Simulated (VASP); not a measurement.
Write the native input for VASP 6.6.1 that does the following.

| Quantity | Value |
| --- | --- |
| Task | relaxation of the atoms |
| Functional | revPBE |
| Potentials or basis | VASP PAW PBE potentials, release 64 (O) |
| Cutoff | 520 eV |
| k mesh | 1 × 1 × 1 |
| Occupations | fermi-dirac, width 0.01 eV |
| Spin | collinear spin, ferromagnetic start |
| Starting moments | [1.0, 1.0] μB |
| Dipole correction | no |
| Further INCAR settings | ALGO = Normal; EDIFF = 1e-06; IBRION = 2; EDIFFG = -0.01; NSW = 80 |

The structure of O2 lies in POSCAR:

```
O
1.0
   12.0000000000      0.0000000000      0.0000000000
    0.0000000000     12.3000000000      0.0000000000
    0.0000000000      0.0000000000     12.6000000000
O
2
Direct
    0.5000000000      0.5000000000      0.4515873016
    0.5000000000      0.5000000000      0.5484126984
```

One way to write it, as run:

INCAR

```
SYSTEM = O
PREC = Accurate
ENCUT = 520
EDIFF = 1E-6
ISMEAR = -1
SIGMA = 0.01
LREAL = .False.
LASPH = .True.
NELM = 150
ALGO = Normal
ISIF = 2
LWAVE = .False.
LCHARG = .False.
ISPIN = 2
MAGMOM = 1 1
LORBIT = 11
GGA = RE
IBRION = 2
NSW = 80
EDIFFG = -0.01
```

KPOINTS

```
regular mesh
0
Gamma
  1 1 1
  0 0 0
```

Potentials or basis: VASP PAW PBE potentials, release 64 (O).

Launch:

```sh
$ cat potpaw_PBE.64/O/POTCAR > POTCAR
$ mpirun -np 1 vasp_gam > vasp.out
```

Results of the run:

| Property | Result |
| --- | --- |
| Energy gained by relaxing | 5.5 meV/atom |
| Ionic steps | 4 |
| Gap between the frontier levels | 2.36 eV |
| Net moment | 2.00 μB per cell |
| Site moments | O +0.81 μB |
| Valence electrons inside the program's atomic spheres | O 4.89 |

Caveat: the standard files for N, O and F lose accuracy on very short bonds.

Wall time 18 min on 1 thread of Intel Xeon 8259CL, on a shared host, peak memory 1.9 GiB.
